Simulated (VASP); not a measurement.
Here is a VASP 6.6.1 calculation.

INCAR

```
SYSTEM = C
PREC = Accurate
ENCUT = 600
EDIFF = 1E-6
ISMEAR = -1
SIGMA = 0.05
LREAL = .False.
LASPH = .True.
NELM = 120
ALGO = Normal
ISIF = 2
LWAVE = .False.
LCHARG = .False.
NBANDS = 16
GGA_COMPAT = .False.
```

Contents of KPOINTS:

```
Automatic mesh
0
Gamma
  15 15 5
  0 0 0
```

The input POSCAR:

```
C
1.0
    2.4449557973      0.0000000000      0.0000000000
   -1.2224778987      2.1173938316      0.0000000000
    0.0000000000      0.0000000000      6.6424062773
C
4
Direct
    0.0000000000      0.0000000000      0.2500000000
    0.0000000000      0.0000000000      0.7500000000
    0.3333333333      0.6666666667      0.2500000000
    0.6666666667      0.3333333333      0.7500000000
```

Potentials or basis: VASP PAW LDA potentials, release 64 (C).

Launch:

```sh
$ cat potpaw_LDA.64/C/POTCAR > POTCAR
$ mpirun -np 1 vasp_std > vasp.out
```

Task: Estimate the pressure.

Result: 0.3 GPa.

Task: Predict the band gap on the k mesh.

Result: Zero (bands 8 and 9 overlap by 0.04 eV).

Stress tensor (GPa, compression positive):
```
 0.69  0.00  0.00
 0.00  0.69  0.00
 0.00  0.00 -0.42
```

The LDA single point behind this (4 atoms in its input) took 61 s of wall time on one MPI rank of Intel Xeon 8481C. The host was shared with other jobs, which can slow a run.
